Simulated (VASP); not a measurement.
# Zr (I4/mmm) in VASP: further runs

The runs below take Zr through single point, with r2SCAN.

All numbers are computed with VASP 6.6.1; they aren't measurements. Logs are shortened: lines on timing, memory, paths and dates and some standing lists are left out, and cuts for length are marked.

### 1 The cell of the first run

Symmetry: I4/mmm, No. 139, tetragonal system. Conventional cell: a = 3.189 Å, b = 3.189 Å, c = 4.375 Å, α = 90.00°, β = 90.00°, γ = 90.00°. Within 4.1 Å of Zr (site symmetry 4/mmm) lie 12 Zr at 3.14 to 3.19 Å.

### 2 Single point, r2SCAN (strain -0.0300 x Voigt [0, 0, 1, 0, 0, 0])

Contents of POSCAR:

```
Zr
1.0
    0.0000000000      2.2550000000      2.1873500000
    2.2550000000      0.0000000000      2.1873500000
    2.2550000000      2.2550000000      0.0000000000
Zr
1
Direct
    0.0000000000      0.0000000000      0.0000000000
```

Contents of INCAR.step1:

```
SYSTEM = Zr
ALGO     = Normal         ! electronic algorithm
EDIFF    = 1E-4           ! SCF threshold, eV
ENCUT    = 520            ! plane-wave cutoff, eV
GGA      = PE             ! functional
ISMEAR   = 0              ! smearing method
LASPH    = .True.         ! aspherical terms in the spheres
LCHARG   = .False.        ! write CHGCAR
LREAL    = .False.        ! projectors in reciprocal space
LWAVE    = .True.         ! write WAVECAR
NBANDS   = 12             ! bands
NELM     = 100            ! most SCF steps
PREC     = Accurate       ! precision mode
SIGMA    = 0.15           ! smearing width, eV
```

Contents of INCAR.step2:

```
SYSTEM = Zr
ALGO     = Normal         ! electronic algorithm
EDIFF    = 1E-6           ! SCF threshold, eV
ENCUT    = 520            ! plane-wave cutoff, eV
ISIF     = 2              ! what is computed and relaxed
ISMEAR   = 0              ! smearing method
ISTART   = 1            
LASPH    = .True.         ! aspherical terms in the spheres
LCHARG   = .False.        ! write CHGCAR
LMIXTAU  = .True.       
LREAL    = .False.        ! projectors in reciprocal space
LWAVE    = .False.        ! write WAVECAR
METAGGA  = R2SCAN         ! meta-GGA
NBANDS   = 12             ! bands
NELM     = 100            ! most SCF steps
PREC     = Accurate       ! precision mode
SIGMA    = 0.15           ! smearing width, eV
```

Contents of KPOINTS:

```
k-points
0
Gamma
  18 18 18
  0 0 0
```

Potentials or basis: VASP PAW PBE potentials, release 64 (Zr_sv).

Run with:

```sh
$ cat potpaw_PBE.64/Zr_sv/POTCAR > POTCAR
$ cp INCAR.step1 INCAR
$ mpirun -np 1 vasp_std > vasp.out
$ cp INCAR.step2 INCAR
$ mpirun -np 1 vasp_std > vasp.out
```

OUTCAR:

```text
SYSTEM = Zr
   EDIFF = 1E-6
   ENCUT = 520
   ISIF = 2
   ISMEAR = 0
   ISTART = 1
   LASPH = .True.
   LREAL = .False.
   METAGGA = R2SCAN
   NELM = 100
   PREC = Accurate

 ion  position               nearest neighbor table
   1  0.000  0.000  0.000-

  LATTYP: Found a body centered tetragonal cell.
 ALAT       =     3.1890515832
 C/A-ratio  =     1.3717871555

  Lattice vectors:

 A1 = (   0.0000000000,  -2.2550000000,  -2.1873500000)
 A2 = (   0.0000000000,   2.2550000000,  -2.1873500000)
 A3 = (   2.2550000000,   0.0000000000,   2.1873500000)

Analysis of symmetry for initial positions (statically):
=====================================================================
 Subroutine PRICEL returns:
 Original cell was already a primitive cell.

 Routine SETGRP: Setting up the symmetry group for a
 body centered tetragonal supercell.

 Subroutine GETGRP returns: Found 16 space group operations
 (whereof 16 operations were pure point group operations)
 out of a pool of 16 trial point group operations.

The static configuration has the point symmetry D_4h.

Analysis of symmetry for dynamics (positions and initial velocities):
=====================================================================
 Subroutine PRICEL returns:
 Original cell was already a primitive cell.

 Routine SETGRP: Setting up the symmetry group for a
 body centered tetragonal supercell.

 Subroutine GETGRP returns: Found 16 space group operations
 (whereof 16 operations were pure point group operations)
 out of a pool of 16 trial point group operations.

The dynamic configuration has the point symmetry D_4h.

 Subroutine INISYM returns: Found 16 space group operations
 (whereof 16 operations are pure point group operations),
 and found     1 'primitive' translations

----------------------------------------------------------------------------------------

                                     Primitive cell

  volume of cell :      22.2455

  direct lattice vectors                    reciprocal lattice vectors
     0.000000000  2.255000000  2.187350000    -0.221729490  0.221729490  0.228587103
     2.255000000  0.000000000  2.187350000     0.221729490 -0.221729490  0.228587103
     2.255000000  2.255000000  0.000000000     0.221729490  0.221729490 -0.228587103

  length of vectors
     3.141580020  3.141580020  3.189051583     0.388046385  0.388046385  0.388046385

  position of ions in fractional coordinates (direct lattice)
     0.000000000  0.000000000  0.000000000

  ion indices of the primitive-cell ions
   primitive index   ion index
                 1           1

----------------------------------------------------------------------------------------

 KPOINTS: k-points

Automatic generation of k-mesh.
 Grid dimensions read from file:
 generate k-points for:   18   18   18

 Generating k-lattice:

  Cartesian coordinates                     Fractional coordinates (reciprocal lattice)
    -0.012318305  0.012318305  0.012699284     0.055555556  0.000000000  0.000000000
     0.012318305 -0.012318305  0.012699284     0.000000000  0.055555556  0.000000000
     0.012318305  0.012318305 -0.012699284    -0.000000000 -0.000000000  0.055555556

  Length of vectors
     0.021558133  0.021558133  0.021558133

  Shift w.r.t. Gamma in fractional coordinates (k-lattice)
     0.000000000  0.000000000  0.000000000

 Subroutine IBZKPT returns following result:
 ===========================================

 Found    480 irreducible k-points:

 Following reciprocal coordinates:
            Coordinates               Weight
  0.000000  0.000000  0.000000      1.000000
  0.055556 -0.000000  0.000000      8.000000
  0.111111 -0.000000  0.000000      8.000000
  0.166667 -0.000000  0.000000      8.000000
  0.222222 -0.000000  0.000000      8.000000
  0.277778  0.000000  0.000000      8.000000
[... 16 lines left out ...]
 -0.277778  0.055556  0.000000      8.000000
 -0.222222  0.055556  0.000000      8.000000
 [... further k-points ...]
   k-points           NKPTS =    480   k-points in BZ     NKDIM =    480   number of bands    NBANDS=     12
   number of dos      NEDOS =    301   number of ions     NIONS =      1
   total plane-waves  NPLWV =  13824
   dimension x,y,z NGX =    24 NGY =   24 NGZ =   24
   dimension x,y,z NGXF=    48 NGYF=   48 NGZF=   48
   ions per type =               1
   NGX,Y,Z   is equivalent  to a cutoff of  12.70, 12.70, 12.51 a.u.
   NGXF,Y,Z  is equivalent  to a cutoff of  25.40, 25.40, 25.02 a.u.
 SYSTEM =  Zr
   PREC   = accura    normal or accurate (medium, high low for compatibility)
   ISTART =      1    job   : 0-new  1-cont  2-samecut
   ICHARG =      0    charge: 1-file 2-atom 10-const
   ISPIN  =      1    spin polarized calculation?
   LNONCOLLINEAR =      F non collinear calculations
   LSORBIT =      F    spin-orbit coupling
   LASPH  =      T    aspherical Exc in radial PAW
   ENCUT  =  520.0 eV  38.22 Ry    6.18 a.u.   5.84  5.84  5.93*2*pi/ulx,y,z
   NELM   =    100;   NELMIN=  2; NELMDL=  0     # of ELM steps
   EDIFF  = 0.1E-05   stopping-criterion for ELM
   LREAL  =      F    real-space projection
   EDIFFG = 0.1E-04   stopping-criterion for IOM
   NSW    =      0    number of steps for IOM
   IBRION =     -1    ionic relax: 0-MD 1-quasi-New 2-CG
   NFREE  =      0    steps in history (QN), initial steepest desc. (CG)
   ISIF   =      2    stress and relaxation
   ISYM   =      2    0-nonsym 1-usesym 2-fastsym
   POTIM  = 0.5000    time-step for ionic-motion
   TEBEG  =    0.0;   TEEND  =   0.0 temperature during run
   PSTRESS=    0.0 pullay stress
   NELECT =      12.0000    total number of electrons
   NUPDOWN=      -1.0000    fix difference up-down
   EMIN   =  10.00;   EMAX   =-10.00  energy-range for DOS
   EFERMI =   0.00;   METHOD = LEGACY
   ISMEAR =     0;   SIGMA  =   0.15  broadening in eV -4-tet -1-fermi 0-gaus
   EFERMI_NEDOS =   21; number of points for ismear=-14 and -15
   IALGO  =     38    algorithm
   IMIX   =      4    mixing-type and parameters
     AMIX     =   0.40;   BMIX     =  1.00
     AMIX_MAG =   1.60;   BMIX_MAG =  1.00
  volume/ion in A,a.u.               =      22.25       150.12
  Fermi-wavevector in a.u.,A,eV,Ry     =   1.332666  2.518374 24.163944  1.776000
  Thomas-Fermi vector in A             =   2.461584
   LORBIT       =      0    0 simple, 1 ext, 2 COOP (PROOUT), +10 PAW based schemes
   METAGGA = R2SCAN    functional components
   LHFCALC =     F    Hartree Fock is set to
   AEXX    =    0.0000 exact exchange contribution
   IVDW    =     0    specifies the selected vdW correction
   LEPSILON=     F    determine dielectric tensor
   LRPA    =     F    only Hartree local field effects (RPA)
 non-spin polarized calculation
 Gauss-broadening in eV      SIGMA  =   0.15
  energy-cutoff  :      520.00
  volume of cell :       22.25
 maximum number of plane-waves:       614
   NGX = 11   NGY = 11   NGZ = 11

 number of electron      12.0000000 magnetization

 Free energy of the ion-electron system (eV)
  ---------------------------------------------------
  ext. energy  EPLUGINS =         0.00000000
  ---------------------------------------------------
  free energy    TOTEN  =       -22.68597745 eV

  energy without entropy =      -22.67226162  energy(sigma->0) =      -22.67911954

 E-fermi :   9.4227     XC(G=0): -12.1955

 val. band max:        9.4211654695   @ k =  -0.3333   0.3333   0.1667
 cond. band min:       9.4257841351   @ k =   0.5000   0.3333   0.1667
 fundamental gap:      0.0046186656
 Fermi energy:         9.4226762002

 k-point     1 :       0.0000    0.0000    0.0000
  band No.  band energies     occupation
      1     -40.8814      2.00000
      2     -17.6106      2.00000
      3     -17.6106      2.00000
      4     -17.6075      2.00000
      5       3.4634      2.00000
      6      10.4674      0.00000
      7      10.4674      0.00000
      8      10.7861      0.00000
      9      13.0845      0.00000
     10      13.5353      0.00000
     11      20.3849      0.00000
     12      24.8304      0.00000

 k-point     2 :       0.0556   -0.0000    0.0000
  band No.  band energies     occupation
      1     -40.8760      2.00000
      2     -17.6477      2.00000
      3     -17.6159      2.00000
      4     -17.6124      2.00000
      5       3.5737      2.00000
      6      10.4020      0.00000
      7      10.5182      0.00000
      8      10.7922      0.00000
      9      13.0351      0.00000
     10      13.4725      0.00000
     11      20.6302      0.00000
     12      24.5147      0.00000

 k-point     3 :       0.1111   -0.0000    0.0000
  band No.  band energies     occupation
      1     -40.8602      2.00000
      2     -17.7562      2.00000
      3     -17.6310      2.00000
      4     -17.6234      2.00000
      5       3.8924      2.00000
      6      10.1565      0.00000
      7      10.6483      0.00000
      8      10.8896      0.00000
      9      12.9274      0.00000
     10      13.3218      0.00000
     11      21.2820      0.00000
     12      23.6452      0.00000

 k-point     4 :       0.1667   -0.0000    0.0000
  band No.  band energies     occupation
      1     -40.8360      2.00000
      2     -17.9196      2.00000
      3     -17.6540      2.00000
      4     -17.6401      2.00000
      5       4.3809      2.00000
      6       9.8155      0.00021
      7      10.7820      0.00000
      8      11.0413      0.00000
      9      12.8782      0.00000
     10      13.1900      0.00000
     11      21.8602      0.00000
     12      23.0520      0.00000

 k-point     5 :       0.2222   -0.0000    0.0000
  band No.  band energies     occupation
      1     -40.8062      2.00000
      2     -18.1154      2.00000
      3     -17.6820      2.00000
      4     -17.6605      2.00000
      5       4.9674      2.00000
      6       9.5209      0.35426
      7      10.8086      0.00000
      8      11.1212      0.00000
      9      13.0369      0.00000
     10      13.2276      0.00000
     11      21.3420      0.00000
     12      23.6902      0.00000
[... 228 lines left out ...]
      1     -40.7104      2.00000
      2     -18.6784      2.00000
      3     -17.7639      2.00000
      4     -17.7600      2.00000
      5       6.2849      2.00000
      6       9.9440      0.00000
      7      10.3814      0.00000
      8      10.6340      0.00000
      9      14.5244      0.00000
     10      15.0754      0.00000
     11      19.9592      0.00000
     12      21.7269      0.00000

 k-point    22 :      -0.3333    0.0556    0.0000
  band No.  band energies     occupation
      1     -40.7327      2.00000
      2     -18.5464      2.00000
      3     -17.7497      2.00000
      4     -17.7390      2.00000
      5       6.1310      2.00000
      6       9.5907      0.11326
      7      10.5338      0.00000
      8      10.7073      0.00000
      9      13.8595      0.00000
     10      14.6451      0.00000
     11      20.2349      0.00000
     12      22.9609      0.00000

 k-point    23 :      -0.2778    0.0556    0.0000
  band No.  band energies     occupation
      1     -40.7614      2.00000
      2     -18.3730      2.00000
      3     -17.7324      2.00000
      4     -17.7097      2.00000
      5       5.7771      2.00000
      6       9.3643      1.41821
      7      10.7252      0.00000
      8      10.8710      0.00000
      9      13.2127      0.00000
     10      14.1467      0.00000
     11      20.7350      0.00000
     12      23.9986      0.00000

 k-point    24 :      -0.2222    0.0556    0.0000
  band No.  band energies     occupation
      1     -40.7929      2.00000
      2     -18.1775      2.00000
      3     -17.7102      2.00000
      4     -17.6795      2.00000
      5       5.2394      2.00000
      6       9.3983      1.18204
      7      10.8843      0.00000
      8      11.0256      0.00000
      9      12.7213      0.00000
     10      13.7247      0.00000
     11      21.3966      0.00000
     12      23.9964      0.00000

 [... further k-points ...]
[... 5 lines left out ...]
  --------------------------------------------------------------------------------------
  -------------------------------------------------------------------------------------
  Total        0.5866318      0.5866318      0.7342520      0.0000000     -0.0000000     -0.0000000
  in kB       42.2507877     42.2507877     52.8827856      0.0000000     -0.0000000     -0.0000000
  external PRESSURE =      45.7947870 kB  Pullay stress =       0.0000000 kB

 VOLUME and BASIS-vectors are now :
 -----------------------------------------------------------------------------
  energy-cutoff  :      520.00
  volume of cell :       22.25
      direct lattice vectors                 reciprocal lattice vectors
     0.000000000  2.255000000  2.187350000    -0.221729490  0.221729490  0.228587103
     2.255000000  0.000000000  2.187350000     0.221729490 -0.221729490  0.228587103
     2.255000000  2.255000000  0.000000000     0.221729490  0.221729490 -0.228587103

 POSITION                                       TOTAL-FORCE (eV/Angst)
 -----------------------------------------------------------------------------------
      0.00000      0.00000      0.00000         0.000000      0.000000      0.000000
 -----------------------------------------------------------------------------------
    total drift:                                0.000000      0.000000     -0.000000

  FREE ENERGIE OF THE ION-ELECTRON SYSTEM (eV)
  ---------------------------------------------------
  free  energy   TOTEN  =       -22.6859774474 eV

  energy  without entropy=      -22.6722616246  energy(sigma->0) =      -22.67911954
```

Run time: 98 s. Hardware: 1 thread of Intel Xeon 6975P-C (Granite Rapids), shared host; peak memory 0.24 GiB.

Results:

* Free energy: -22.6860 eV
* Pressure: 4.6 GPa
* Band gap on the k mesh: zero (bands 6 and 7 overlap by 1.81 eV)

Stress tensor (GPa, compression positive):
```
4.23 0.00 0.00
0.00 4.23 0.00
0.00 0.00 5.29
```

Caveat: the cell differs from its parent crystal (strain -0.0300 x Voigt [0, 0, 1, 0, 0, 0]); the cell stands under pressure; the PAW data sets were made with another functional, which shifts forces and pressure a little.

(Part 1 of 3 ends here.)
